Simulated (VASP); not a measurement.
# Sn (P6_3/mmc) in VASP: further runs, part 2 of 2

VASP 6.6.1. The steps go on from the part before.

### 4 Relaxation of cell and atoms, PBEsol, target pressure 98 GPa, at which the enthalpy is minimised

Contents of INCAR:

```
  PREC = Accurate
  ENCUT = 600
  EDIFF = 1E-6
  ISMEAR = -1
  SIGMA = 0.1
  LREAL = False
  LASPH = True
  NELM = 80
  ALGO = Normal
  ISIF = 3
  LWAVE = False
  LCHARG = False
  GGA = PS
  IBRION = 2
  NSW = 60
  EDIFFG = -0.005
  PSTRESS = 980.0
```

Contents of KPOINTS:

```
regular mesh
0
Gamma
  15 15 8
```

Contents of POSCAR:

```
Sn
1.0
    2.8173807038      0.0000000000      0.0000000000
   -1.4086903519      2.4399232617      0.0000000000
    0.0000000000      0.0000000000      4.5641567402
Sn
2
Direct
    0.3333333333      0.6666666667      0.2500000000
    0.6666666667      0.3333333333      0.7500000000
```

Potentials or basis: VASP PAW PBE potentials, release 64 (Sn_d).

Launch:

```bash
$ cat potpaw_PBE.64/Sn_d/POTCAR > POTCAR
$ mpirun -np 1 vasp_std > vasp.out
```

OUTCAR:

```text
PREC = Accurate
   ENCUT = 600
   EDIFF = 1E-6
   ISMEAR = -1
   LREAL = False
   LASPH = True
   NELM = 80
   ISIF = 3
   GGA = PS
   IBRION = 2
   NSW = 60
   EDIFFG = -0.005
   PSTRESS = 980.0

 ion  position               nearest neighbor table
   1  0.333  0.667  0.250-   2 2.80   2 2.80   2 2.80   2 2.80   2 2.80   2 2.80
   2  0.667  0.333  0.750-   1 2.80   1 2.80   1 2.80   1 2.80   1 2.80   1 2.80

  LATTYP: Found a hexagonal cell.
 ALAT       =     2.8173807038
 C/A-ratio  =     1.6200000000

  Lattice vectors:

 A1 = (   2.8173807038,   0.0000000000,   0.0000000000)
 A2 = (  -1.4086903519,   2.4399232617,   0.0000000000)
 A3 = (   0.0000000000,   0.0000000000,   4.5641567402)

Analysis of symmetry for initial positions (statically):
=====================================================================
 Subroutine PRICEL returns:
 Original cell was already a primitive cell.

 Routine SETGRP: Setting up the symmetry group for a
 hexagonal supercell.

 Subroutine GETGRP returns: Found 24 space group operations
 (whereof 12 operations were pure point group operations)
 out of a pool of 24 trial point group operations.

The static configuration has the point symmetry D_3d.
 The point group associated with its full space group is D_6h.

Analysis of symmetry for dynamics (positions and initial velocities):
=====================================================================
 Subroutine PRICEL returns:
 Original cell was already a primitive cell.

 Routine SETGRP: Setting up the symmetry group for a
 hexagonal supercell.

 Subroutine GETGRP returns: Found 24 space group operations
 (whereof 12 operations were pure point group operations)
 out of a pool of 24 trial point group operations.

The dynamic configuration has the point symmetry D_3d.
[... 123 lines left out ...]
  Thomas-Fermi vector in A             =   2.677034
   LORBIT       =      0    0 simple, 1 ext, 2 COOP (PROOUT), +10 PAW based schemes
   GGA     = PS    functional components
   LHFCALC =     F    Hartree Fock is set to
   AEXX    =    0.0000 exact exchange contribution
   IVDW    =     0    specifies the selected vdW correction
   LEPSILON=     F    determine dielectric tensor
   LRPA    =     F    only Hartree local field effects (RPA)
 conjugate gradient relaxation of ions
 non-spin polarized calculation
  energy-cutoff  :      600.00
  volume of cell :       31.37
 maximum number of plane-waves:      1087
 NGX is ok and might be reduce to    24

--------------------------------------- Ionic step        1  -------------------------------------------

 number of electron      28.0000012 magnetization

 Free energy of the ion-electron system (eV)
  ---------------------------------------------------
  ext. energy  EPLUGINS =         0.00000000
  ---------------------------------------------------
  free energy    TOTEN  =        -4.55848225 eV

  energy without entropy =       -4.53767507  energy(sigma->0) =       -4.54807866

------------------------ aborting loop because EDIFF is reached ----------------------------------------

  FORCE on cell =-STRESS in cart. coord.  units (eV):
  Direction    XX          YY          ZZ          XY          YZ          ZX
  --------------------------------------------------------------------------------------
  -------------------------------------------------------------------------------------
  Total       19.0989480     19.0989480     19.3365706      0.0000000      0.0000000      0.0000000
  in kB      975.2989907    975.2989908    987.4333270      0.0000000      0.0000000      0.0000000
  external PRESSURE =      -0.6562305 kB  Pullay stress =     980.0000000 kB
[... 215 lines left out ...]
--------------------------------------- Ionic step        7  -------------------------------------------

 number of electron      28.0000010 magnetization

 Free energy of the ion-electron system (eV)
  ---------------------------------------------------
  ext. energy  EPLUGINS =         0.00000000
  ---------------------------------------------------
  free energy    TOTEN  =        -4.55965890 eV

  energy without entropy =       -4.53882906  energy(sigma->0) =       -4.54924398

 E-fermi :  16.8963     XC(G=0): -13.3693

 val. band max:       16.8883933359   @ k =   0.2000   0.2000   0.5000
 cond. band min:      16.9087403451   @ k =   0.2667  -0.0000   0.3750
 fundamental gap:      0.0203470092
 Fermi energy:        16.8962806055

 k-point     1 :       0.0000    0.0000    0.0000
  band No.  band energies     occupation
      1      -5.8892      2.00000
      2      -5.6719      2.00000
      3      -5.6152      2.00000
      4      -5.6152      2.00000
      5      -5.5426      2.00000
      6      -5.5426      2.00000
[... 481 lines left out ...]
      5      -5.4215      2.00000
      6      -5.3204      2.00000
[... 10 lines left out ...]
     17      18.0740      0.00002
     18      21.4224      0.00000

 [... further k-points ...]

------------------------ aborting loop because EDIFF is reached ----------------------------------------

  FORCE on cell =-STRESS in cart. coord.  units (eV):
  Direction    XX          YY          ZZ          XY          YZ          ZX
  --------------------------------------------------------------------------------------
  -------------------------------------------------------------------------------------
  Total       19.1965592     19.1965592     19.1872010      0.0000000      0.0000000      0.0000000
  in kB      980.2397571    980.2397572    979.7618935      0.0000000      0.0000000      0.0000000
  external PRESSURE =       0.0804693 kB  Pullay stress =     980.0000000 kB
[... 21 lines left out ...]
  energy  without entropy=       -4.5388290593  energy(sigma->0) =       -4.54924398

  enthalpy is  TOTEN    =        14.6322050515 eV   P V=       19.1918639520

 reached required accuracy - stopping structural energy minimisation
```

OSZICAR:

```text
N       E                     dE             d eps       ncg     rms          rms(c)
DAV:   1     0.207352197847E+03    0.20735E+03   -0.16629E+04  4992   0.322E+03
DAV:   2     0.110511262854E+02   -0.19630E+03   -0.19339E+03  4878   0.486E+02
DAV:   3    -0.437541425755E+01   -0.15427E+02   -0.15181E+02  5372   0.137E+02
DAV:   4    -0.477158556377E+01   -0.39617E+00   -0.39196E+00  5748   0.221E+01
[... 43 lines left out ...]
   6 F= 0.14632206E+02 E0= 0.14642623E+02  d E =-.116527E-04
       N       E                     dE             d eps       ncg     rms          rms(c)
DAV:   1    -0.455966166707E+01    0.17303E-02   -0.57411E-05  4948   0.159E-01    0.928E-03
DAV:   2    -0.455965937822E+01    0.22889E-05   -0.37610E-06  3874   0.432E-02    0.428E-03
DAV:   3    -0.455965890053E+01    0.47768E-06   -0.14878E-06  2510   0.267E-02
   7 F= 0.14632205E+02 E0= 0.14642620E+02  d E =-.126486E-04
```

CONTCAR:

```text
Sn
   1.00000000000000
     2.8136119665667945    0.0000000000000000    0.0000000000000000
    -1.4068059832833972    2.4366594395861276    0.0000000000000000
     0.0000000000000000    0.0000000000000000    4.5765965249086342
  Sn
     2
Direct
     0.3333333332999970    0.6666666667000030    0.2500000000000000
     0.6666666667000030    0.3333333332999970    0.7500000000000000

  0.00000000E+00  0.00000000E+00  0.00000000E+00
  0.00000000E+00  0.00000000E+00  0.00000000E+00
```

Run time: 5.1 min. Hardware: 1 thread of Oxide Virtual Turin-like, shared host; peak memory 0.18 GiB.

What came out:

- Free energy: -4.5597 eV
- Energy change on relaxing (the run minimises the enthalpy): -0.6 meV/atom
- Ionic steps: 7
- Pressure after relaxing: 98.0 GPa
- Band gap on the k mesh: zero (bands 14 and 15 overlap by 13.32 eV)

The path:
```csv
step,energy change (eV),largest force (eV/Å),pressure (GPa),volume (Å³)
1,0.0000,0.0000,97.93,31.37
2,0.0178,0.0000,98.34,31.35
3,0.0115,0.0000,98.28,31.36
4,-0.0541,0.0000,96.80,31.46
5,0.0005,0.0000,98.10,31.37
6,-0.0029,0.0000,97.92,31.38
7,-0.0012,0.0000,98.01,31.38
```

Final structure:
```xyz
2
Lattice="2.8136 0.0000 0.0000 -1.4068 2.4367 0.0000 0.0000 0.0000 4.5766" Properties=species:S:1:pos:R:3 pbc="T T T"
Sn    0.0000    1.6244    1.1441
Sn    1.4068    0.8122    3.4324
```

Caveat: the cell is relaxed towards a set pressure, so the run minimises the enthalpy, not the energy; the PAW data sets were made with another functional, which shifts forces and pressure a little; spin-orbit coupling is left out, which moves the levels of the heavy elements.

### 5 Overview

```csv
cell,k mesh,gap on the mesh (eV),pressure (GPa)
"relaxed to 98 GPa from a = 2.814, b = 2.814, c = 9.147 Å, angles 90.0, 90.0, 120.0°, 4 atoms, atomic positions A",12 × 12 × 4,none,98.0
"relaxed to 98 GPa from a = 2.813, b = 2.813, c = 4.576 Å, angles 90.0, 90.0, 120.0°, 2 atoms, atomic positions B",15 × 15 × 8,none,98.0
"relaxed to 98 GPa from a = 2.817, b = 2.817, c = 4.564 Å, angles 90.0, 90.0, 120.0°, 2 atoms, atomic positions B",15 × 15 × 8,none,98.0
```

Alike in all rows: task relaxation of cell and atoms; level PBEsol; potentials or basis VASP PAW PBE potentials, release 64 (Sn_d); no spin polarisation; cutoff (eV) 600; smearing fermi-dirac 0.1 eV.

Caveats: the cell is relaxed towards a set pressure, so the run minimises the enthalpy, not the energy; the PAW data sets were made with another functional, which shifts forces and pressure a little; spin-orbit coupling is left out, which moves the levels of the heavy elements.

Total energies depend on the potentials used, so only differences within one code and one set of settings carry meaning.

The gap in the log of VASP goes by the Fermi energy; the results here count the filled bands.